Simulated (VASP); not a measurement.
# TePt2 (P6/mmm) in VASP: notebook, part 2 of 2

VASP 6.6.1. Earlier steps stand in the parts before.

### 5 Single point, PBE

This run uses another cell than the first one, of 20.11 Å³/atom.

INCAR reads:

```
SYSTEM = TePt2
  PREC = Accurate
  ENCUT = 500
  EDIFF = 1E-6
  ISMEAR = 0
  SIGMA = 0.2
  LREAL = .FALSE.
  LASPH = .TRUE.
  NELM = 120
  ALGO = Normal
  ISIF = 2
  LWAVE = .FALSE.
  LCHARG = .FALSE.
  GGA = PE
  NBANDS = 20
  GGA_COMPAT = .FALSE.
```

KPOINTS reads:

```
regular mesh
0
G
  6 6 5
  0 0 0
```

POSCAR reads:

```
TePt2
1.0
    4.4497543069      0.0000000033      0.0000000000
   -2.2248771563      3.8536002687      0.0000000000
    0.0000000000      0.0000000000      3.5182738148
Te Pt
1 2
Direct
    0.0000000000      0.0000000000      0.0000000000
    0.3333333333      0.6666666667      0.5000000000
    0.6666666667      0.3333333333      0.5000000000
```

Potentials or basis: VASP PAW PBE potentials, release 64 (Te, Pt).

Command:

```bash
> cat potpaw_PBE.64/Te/POTCAR potpaw_PBE.64/Pt/POTCAR > POTCAR
> mpirun -np 1 vasp_std > vasp.out
```

OUTCAR:

```text
SYSTEM = TePt2
   PREC = Accurate
   ENCUT = 500
   EDIFF = 1E-6
   ISMEAR = 0
   LREAL = .FALSE.
   LASPH = .TRUE.
   NELM = 120
   ISIF = 2
   GGA = PE

 ion  position               nearest neighbor table
   1  0.000  0.000  0.000-   2 3.11   3 3.11   2 3.11   3 3.11   2 3.11   2 3.11   3 3.11   3 3.11
                             3 3.11   3 3.11   2 3.11   2 3.11
   2  0.333  0.667  0.500-   3 2.57   3 2.57   3 2.57   1 3.11   1 3.11   1 3.11   1 3.11   1 3.11
                             1 3.11
   3  0.667  0.333  0.500-   2 2.57   2 2.57   2 2.57   1 3.11   1 3.11   1 3.11   1 3.11   1 3.11
                             1 3.11

  LATTYP: Found a hexagonal cell.
 ALAT       =     4.4497543069
 C/A-ratio  =     0.7906669834

  Lattice vectors:

 A1 = (   4.4497543069,   0.0000000033,   0.0000000000)
 A2 = (  -2.2248771563,   3.8536002687,   0.0000000000)
 A3 = (   0.0000000000,   0.0000000000,   3.5182738148)

Analysis of symmetry for initial positions (statically):
=====================================================================
 Subroutine PRICEL returns:
 Original cell was already a primitive cell.

 Routine SETGRP: Setting up the symmetry group for a
 hexagonal supercell.

 Subroutine GETGRP returns: Found 24 space group operations
 (whereof 24 operations were pure point group operations)
 out of a pool of 24 trial point group operations.

The static configuration has the point symmetry D_6h.

Analysis of symmetry for dynamics (positions and initial velocities):
=====================================================================
 Subroutine PRICEL returns:
 Original cell was already a primitive cell.

 Routine SETGRP: Setting up the symmetry group for a
 hexagonal supercell.

 Subroutine GETGRP returns: Found 24 space group operations
 (whereof 24 operations were pure point group operations)
 out of a pool of 24 trial point group operations.

The dynamic configuration has the point symmetry D_6h.

 Subroutine INISYM returns: Found 24 space group operations
[... 112 lines left out ...]
   IALGO  =     38    algorithm
   IMIX   =      4    mixing-type and parameters
     AMIX     =   0.40;   BMIX     =  1.00
     AMIX_MAG =   1.60;   BMIX_MAG =  1.00
  volume/ion in A,a.u.               =      20.11       135.71
  Fermi-wavevector in a.u.,A,eV,Ry     =   1.236579  2.336795 20.805041  1.529127
  Thomas-Fermi vector in A             =   2.371182
   LORBIT       =      0    0 simple, 1 ext, 2 COOP (PROOUT), +10 PAW based schemes
   GGA     = PE    functional components
   LHFCALC =     F    Hartree Fock is set to
   AEXX    =    0.0000 exact exchange contribution
   IVDW    =     0    specifies the selected vdW correction
   LEPSILON=     F    determine dielectric tensor
   LRPA    =     F    only Hartree local field effects (RPA)
 non-spin polarized calculation
 Gauss-broadening in eV      SIGMA  =   0.20
  energy-cutoff  :      500.00
  volume of cell :       60.33
 maximum number of plane-waves:      1561
   NGX = 17   NGY = 17   NGZ = 13

 number of electron      26.0000003 magnetization

 Free energy of the ion-electron system (eV)
  ---------------------------------------------------
  ext. energy  EPLUGINS =         0.00000000
  ---------------------------------------------------
  free energy    TOTEN  =       -14.38079948 eV

  energy without entropy =      -14.32520618  energy(sigma->0) =      -14.35300283

 E-fermi :   9.2476     XC(G=0): -11.7090

 val. band max:        9.2376292349   @ k =   0.3333   0.1667   0.0000
 cond. band min:       9.2517365755   @ k =   0.1667   0.1667   0.0000
 fundamental gap:      0.0141073406
 Fermi energy:         9.2476273658

 k-point     1 :       0.0000    0.0000    0.0000
  band No.  band energies     occupation
      1      -3.9850      2.00000
      2       4.2083      2.00000
      3       4.2083      2.00000
      4       4.6105      2.00000
      5       5.7177      2.00000
      6       5.7177      2.00000
[... 472 lines left out ...]
     19      17.5291      0.00000
     20      20.8848      0.00000

------------------------ aborting loop because EDIFF is reached ----------------------------------------

  FORCE on cell =-STRESS in cart. coord.  units (eV):
  Direction    XX          YY          ZZ          XY          YZ          ZX
  --------------------------------------------------------------------------------------
  -------------------------------------------------------------------------------------
  Total        0.1652651      0.1652651     -0.1466277      0.0000000      0.0000000      0.0000000
  in kB        4.3889385      4.3889385     -3.8939863      0.0000000      0.0000000      0.0000000
  external PRESSURE =       1.6279635 kB  Pullay stress =       0.0000000 kB

 VOLUME and BASIS-vectors are now :
 -----------------------------------------------------------------------------
  energy-cutoff  :      500.00
  volume of cell :       60.33
      direct lattice vectors                 reciprocal lattice vectors
     4.449754307  0.000000003  0.000000000     0.224731509  0.129748797  0.000000000
    -2.224877156  3.853600269  0.000000000    -0.000000000  0.259497594  0.000000000
     0.000000000  0.000000000  3.518273815     0.000000000  0.000000000  0.284230294

 POSITION                                       TOTAL-FORCE (eV/Angst)
 -----------------------------------------------------------------------------------
      0.00000      0.00000      0.00000         0.000000      0.000000      0.000000
     -0.00000      2.56907      1.75914         0.000000     -0.000000     -0.000000
      2.22488      1.28453      1.75914        -0.000000      0.000000      0.000000
 -----------------------------------------------------------------------------------
    total drift:                               -0.000000      0.000000      0.000000

  FREE ENERGIE OF THE ION-ELECTRON SYSTEM (eV)
  ---------------------------------------------------
  free  energy   TOTEN  =       -14.3807994781 eV

  energy  without entropy=      -14.3252061821  energy(sigma->0) =      -14.35300283
```

OSZICAR:

```text
N       E                     dE             d eps       ncg     rms          rms(c)
DAV:   1     0.124598643603E+03    0.12460E+03   -0.11721E+04   840   0.113E+03
DAV:   2    -0.102419641297E+02   -0.13484E+03   -0.12890E+03   980   0.232E+02
DAV:   3    -0.148248857130E+02   -0.45829E+01   -0.44938E+01   952   0.391E+01
DAV:   4    -0.148671042174E+02   -0.42219E-01   -0.42189E-01   928   0.431E+00
DAV:   5    -0.148676095487E+02   -0.50533E-03   -0.50533E-03   960   0.519E-01    0.183E+01
DAV:   6    -0.144789011348E+02    0.38871E+00   -0.11673E+00   900   0.731E+00    0.109E+01
DAV:   7    -0.144023295407E+02    0.76572E-01   -0.26469E-01   844   0.303E+00    0.379E+00
DAV:   8    -0.143830223912E+02    0.19307E-01   -0.13708E-01   916   0.255E+00    0.195E+00
DAV:   9    -0.143826754297E+02    0.34696E-03   -0.22893E-03   904   0.313E-01    0.136E+00
DAV:  10    -0.143808215402E+02    0.18539E-02   -0.66673E-03   884   0.503E-01    0.317E-01
DAV:  11    -0.143807964567E+02    0.25083E-04   -0.21101E-04   924   0.915E-02    0.135E-01
DAV:  12    -0.143807996925E+02   -0.32357E-05   -0.87358E-06   952   0.167E-02    0.375E-02
DAV:  13    -0.143807994781E+02    0.21438E-06   -0.22679E-06   640   0.120E-02
   1 F= -.14380799E+02 E0= -.14353003E+02  d E =-.555933E-01
```

stdout:

```text
POSCAR found type information on POSCAR TePt
 POSCAR found :  2 types and       3 ions
 scaLAPACK will be used
 LDA part: xc-table for (Slater+PW92), standard interpolation
 POSCAR, INCAR and KPOINTS ok, starting setup
 FFT: planning ... GRIDC
 FFT: planning ... GRID_SOFT
 FFT: planning ... GRID
 WAVECAR not read
 entering main loop
```

Wall time 17 s (1 thread of Intel Xeon 8481C, shared host); peak memory 0.18 GiB.

What came out:

* Free energy: -14.3808 eV
* Pressure: 0.2 GPa
* Band gap on the k mesh: zero (bands 13 and 14 overlap by 1.06 eV)

Levels at points of the mesh, in eV from the Fermi level:
| k point | band 10 | band 11 | band 12 | band 13 | band 14 | band 15 | band 16 | band 17 |
| --- | --- | --- | --- | --- | --- | --- | --- | --- |
| (0.00, 0.00, 0.00) | -2.21 | -1.31 | -1.31 | -0.63 | 0.86 | 0.86 | 3.76 | 3.76 |
| (0.50, 0.00, 0.00) | -1.78 | -1.09 | -0.87 | -0.46 | 0.53 | 1.68 | 5.15 | 6.70 |

Caveat: spin-orbit coupling is left out, which moves the levels of the heavy elements.

### 6 Overview

```csv
task,cell,k mesh,gap on the mesh (eV),pressure (GPa),relaxed volume (Å³/atom)
single point,"a = 2.943, b = 2.943, c = 7.926 Å, angles 90.0, 90.0, 120.0°, 3 atoms, atomic positions A",7 × 7 × 3,none,-0.1,-
relaxation of cell and atoms,"relaxed from a = 3.335, b = 3.335, c = 7.345 Å, angles 90.0, 90.0, 120.0°, 3 atoms, atomic positions B",7 × 7 × 3,none,-0.2,19.85
relaxation of cell and atoms,"relaxed from a = 3.945, b = 3.945, c = 4.021 Å, angles 90.0, 90.0, 120.0°, 3 atoms, atomic positions C",6 × 6 × 5,none,-0.3,20.16
single point,"a = 4.450, b = 4.450, c = 3.518 Å, angles 90.0, 90.0, 120.0°, 3 atoms, atomic positions C",6 × 6 × 5,none,0.2,-
```

Alike in all rows: level PBE; potentials or basis VASP PAW PBE potentials, release 64 (Te, Pt); no spin polarisation; cutoff (eV) 500; smearing gaussian 0.2 eV.

Caveats: spin-orbit coupling is left out, which moves the levels of the heavy elements; the volume moved by over 15 % at a fixed basis, so the end points are rough (at least some runs).

Total energies depend on the potentials used, so only differences within one code and one set of settings carry meaning.

The gap in the log of VASP goes by the Fermi energy; the results here count the filled bands.